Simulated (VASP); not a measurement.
Here is a VASP 6.6.1 calculation.

The input INCAR:

```
PREC     = Accurate       # precision mode
ENCUT    = 520            # plane-wave cutoff, eV
EDIFF    = 1E-6           # SCF threshold, eV
ISMEAR   = 0              # smearing method
SIGMA    = 0.15           # smearing width, eV
LREAL    = F              # projectors in reciprocal space
LASPH    = T              # aspherical terms in the spheres
NELM     = 60             # most SCF steps
ALGO     = Fast           # electronic algorithm
ISIF     = 2              # what is computed and relaxed
LWAVE    = F              # write WAVECAR
LCHARG   = F              # write CHGCAR
GGA      = PE             # functional
NBANDS   = 12             # bands
```

Contents of KPOINTS:

```
regular mesh
0
Gamma
  22 22 22
```

Contents of POSCAR:

```
Cr
1.0
   -0.0092000000      1.8400000000      1.8400000000
    1.8400000000     -0.0092000000      1.8400000000
    1.8308000000      1.8308000000      0.0000000000
Cr
1
Direct
    0.0000000000      0.0000000000      0.0000000000
```

Potentials or basis: VASP PAW PBE potentials, release 64 (Cr_pv).

Command:

```console
$ cat potpaw_PBE.64/Cr_pv/POTCAR > POTCAR
$ mpirun -np 1 vasp_std > vasp.out
```

**Question.** Estimate the pressure.

**Answer.** -10.4 GPa.

**Question.** Estimate the band gap on the k mesh.

**Answer.** Zero (band 6 reaches 12.03 eV, above the bottom of band 7 at 9.36 eV).

Stress tensor (GPa, compression positive):
```
-10.46  -0.83   0.00
 -0.83 -10.46   0.00
  0.00   0.00 -10.41
```

Caveat: the cell differs from its parent crystal (strain -0.0100 x Voigt [0, 0, 0, 0, 0, 1]); the run has no spin polarisation. Spin polarisation is off, so any magnetic state and its effect on volume and gap are missing.

The PBE single point behind this took 2 min of wall time on one MPI rank of Intel Xeon Platinum 8488C (Sapphire Rapids). The host was shared with other jobs, which can slow a run.
